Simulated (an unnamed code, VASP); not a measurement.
SnS2: VASP beside the unnamed code

File INCAR:

```
  PREC = Accurate
  ENCUT = 400
  EDIFF = 1E-6
  ISMEAR = 0
  SIGMA = 0.01
  LREAL = False
  LASPH = True
  NELM = 120
  ALGO = Normal
  ISIF = 2
  LWAVE = False
  LCHARG = False
  LDIPOL = True
  IDIPOL = 3
  DIPOL = 0.5 0.5 0.500
  GGA = PS
  NBANDS = 93
  GGA_COMPAT = False
  NELMDL = -8
```

File KPOINTS:

```
Automatic mesh
0
Gamma
  7 3 1
```

Contents of POSCAR:

```
SnS2
1.0
    3.6513143003      0.0000000000      0.0000000000
    0.0000000000      8.7582410527      0.0000000000
    0.0000000000      0.0000000000     26.6078113952
S Sn
12 6
Direct
    0.0000000000      0.4640236812      0.2818721122
    0.0000000000      0.0573941785      0.3070548954
    0.5000000000      0.7247326111      0.3640867107
    0.5000000000      0.3181031084      0.3892694939
    0.0000000000      0.9854415410      0.4463013092
    0.0000000000      0.5788120383      0.4714840924
    0.5000000000      0.2461504708      0.5285159076
    0.5000000000      0.8395209681      0.5536986908
    0.0000000000      0.5068594007      0.6107305061
    0.0000000000      0.1002298980      0.6359132893
    0.5000000000      0.7675683306      0.6929451046
    0.5000000000      0.3609388279      0.7181278878
    0.5000000000      0.2607089299      0.2944635038
    0.0000000000      0.5214178597      0.3766781023
    0.5000000000      0.7821267896      0.4588927008
    0.0000000000      0.0428357195      0.5411072992
    0.5000000000      0.3035446494      0.6233218977
    0.0000000000      0.5642535792      0.7055364962
```

Input for the unnamed code:

```yaml
crystal:
  lattice:
    - [3.6513143003, 0.0, 0.0]
    - [0.0, 8.7582410527, 0.0]
    - [0.0, 0.0, 26.6078113952]
  atoms:
    - { symbol: S, position: [0.0, 0.4640236812, 0.2818721122] }
    - { symbol: Sn, position: [0.5, 0.2607089299, 0.2944635038] }
    - { symbol: S, position: [0.0, 0.0573941785, 0.3070548954] }
    - { symbol: S, position: [0.5, 0.7247326111, 0.3640867107] }
    - { symbol: Sn, position: [0.0, 0.5214178597, 0.3766781023] }
    - { symbol: S, position: [0.5, 0.3181031084, 0.3892694939] }
    - { symbol: S, position: [0.0, 0.985441541, 0.4463013092] }
    - { symbol: Sn, position: [0.5, 0.7821267896, 0.4588927008] }
    - { symbol: S, position: [0.0, 0.5788120383, 0.4714840924] }
    - { symbol: S, position: [0.5, 0.2461504708, 0.5285159076] }
    - { symbol: Sn, position: [0.0, 0.0428357195, 0.5411072992] }
    - { symbol: S, position: [0.5, 0.8395209681, 0.5536986908] }
    - { symbol: S, position: [0.0, 0.5068594007, 0.6107305061] }
    - { symbol: Sn, position: [0.5, 0.3035446494, 0.6233218977] }
    - { symbol: S, position: [0.0, 0.100229898, 0.6359132893] }
    - { symbol: S, position: [0.5, 0.7675683306, 0.6929451046] }
    - { symbol: Sn, position: [0.0, 0.5642535792, 0.7055364962] }
    - { symbol: S, position: [0.5, 0.3609388279, 0.7181278878] }
basis:
  ecutwfc: 420
kpoints:
  mp_grid: { grid: [7, 3, 1] }
hamiltonian:
  xc: pbesol
scf:
  occupations: { method: fixed }
  max_iter: 63
output:
  forces: true
  stress: true
  eigenvalues: true
efield:
  axis: 3
  dipole_correction: true
  ramp_width: 0.04
```

Alike in both runs: task single point; functional PBEsol; k mesh 7 × 3 × 1; no spin polarisation.

|  | VASP | unnamed code |
| --- | --- | --- |
| version | VASP 6.6.1 | unnamed code |
| potentials or method | VASP PAW PBE potentials, release 64 (S, Sn_d) | scalar-relativistic, plane waves, PAW |
| plane-wave cutoff (eV) | 400 | 420 |
| occupations | gaussian, width 0.01 eV | fixed |
| valence electrons in the cell | 156 | 156 |

```csv
,VASP,unnamed code,unnamed code less VASP
gap on the k mesh at the Fermi level (eV),0.93,0.94,+0.005
least direct gap on the mesh (eV),1.00,1.01,+0.001
rms of the force components (eV/Å),0.546,0.543,-0.0031
```

VASP's potentials were made for PBE, not for PBEsol.

Run times:

|  | VASP | unnamed code |
| --- | --- | --- |
| wall time | not given | 24 s |
| run on | 1 core | 2 threads |
| processor | Intel Xeon 6975P-C (Granite Rapids) | Intel Xeon 6975P-C (Granite Rapids) |
| launch command | `mpirun -np 1 vasp_std > vasp.out` | `dft run input.yaml --threads 2 --pin off --max-ram 5120MiB --backend cpu --events-out ev --progress --plain --runs-dir out` |

Each run was timed once on a shared host, so it is rough. A time includes anything else that the run computed. The unnamed code was a development build.
